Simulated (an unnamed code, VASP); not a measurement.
## Two plane-wave programs on Ir

```
CELL_PARAMETERS angstrom
0.00000 1.90547 1.90547
1.90547 0.00000 1.90547
1.90547 1.90547 0.00000
ATOMIC_POSITIONS crystal
Ir 0.00000 0.00000 0.00000
```

Alike in both runs: task relaxation of cell and atoms; functional LDA; k mesh 18 × 18 × 18; occupations fermi-dirac, width 0.15 eV; no spin polarisation.

|  | VASP | unnamed code |
| --- | --- | --- |
| version | VASP 6.6.1 | unnamed code |
| potentials or method | VASP PAW LDA potentials, release 64 (Ir), cutoff 600 eV | scalar-relativistic, plane waves, PAW |
| valence electrons in the cell | 9 | 17 |

|  | VASP | unnamed code | unnamed code less VASP |
| --- | --- | --- | --- |
| gap on the k mesh at the Fermi level, each at its own relaxed structure (eV) | none | none | - |
| relaxed volume (Å³/atom) | 13.95 | 13.86 | -0.092 |
| relaxed cell length with the largest relative difference (Å) | 2.702 | 2.696 | -0.0059 |

LDA's correlation is that of Perdew and Zunger in VASP and of Perdew and Wang (1992) in the unnamed code. A gap of «none» marks a metal or a gap that the smearing closes. VASP's potentials hold 9 valence electrons a cell and the unnamed code's 17, so a difference there can come from the potentials and not from the codes.

Spin-orbit coupling is off throughout.

Cost of the runs:

- unnamed code: 4 s of wall time on 4 threads of an AMD EPYC 7R43 (Zen 3), started by `dft run input.yaml --threads 4 --pin off --max-ram 10240MiB --backend cpu --events-out ev --progress --plain --runs-dir out`.

Each time is that of a single run on a host shared with other jobs, which can slow it. The unnamed code's time covers its whole relaxation, of 4 steps. The unnamed code was a development build.
